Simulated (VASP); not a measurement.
Runs of VASP 6.6.1 on W. The structure is that of space group P6_3/mmc (No. 194), or close to it. The cells are those of the table. This isn't the form of W at room conditions, which is bcc.

| task | cell | k mesh | cutoff (eV) | gap on the mesh (eV) | pressure (GPa) |
| --- | --- | --- | --- | --- | --- |
| single point | a = 2.851, b = 2.851, c = 10.008 Å, angles 90.0, 90.0, 120.0°, 4 atoms | 15 × 15 × 4 | 520 | none | -26.9 |
| single point | a = 2.817, b = 2.817, c = 9.887 Å, angles 90.0, 90.0, 120.0°, 4 atoms | 15 × 15 × 4 | 520 | none | (a) |
| single point | a = 2.782, b = 2.782, c = 9.763 Å, angles 90.0, 90.0, 120.0°, 4 atoms | 15 × 15 × 4 | 520 | none | -9.9 |
| relaxation of cell and atoms | relaxed from a = 2.819, b = 2.819, c = 9.208 Å, angles 90.0, 90.0, 120.0°, 4 atoms | 13 × 13 × 4 | 600 | none | 0.1 |

Alike in all rows: level LDA; potentials or basis VASP PAW LDA potentials, release 64 (W_sv); no spin polarisation; smearing fermi-dirac 0.1 eV.

Estimate the missing entries.

(a) -19.3.

Caveats: spin-orbit coupling is left out, which moves the levels of the heavy elements; the cell stands under tension (at least some runs).

A k mesh can miss the band edges, and the runs leave out spin-orbit coupling on W.

A gap of «none» marks levels without a gap at the run's occupations.

Wall times with 4 atoms in the input: LDA single point (3 runs), 68 to 86 s each; LDA cell relaxation, 7.3 min. They ran on one MPI rank of Intel Xeon 6975P-C (Granite Rapids). Launch command: `mpirun -np 1 vasp_std > vasp.out`. Each time covers all that its run computed. The hosts were shared, so the times are rough.
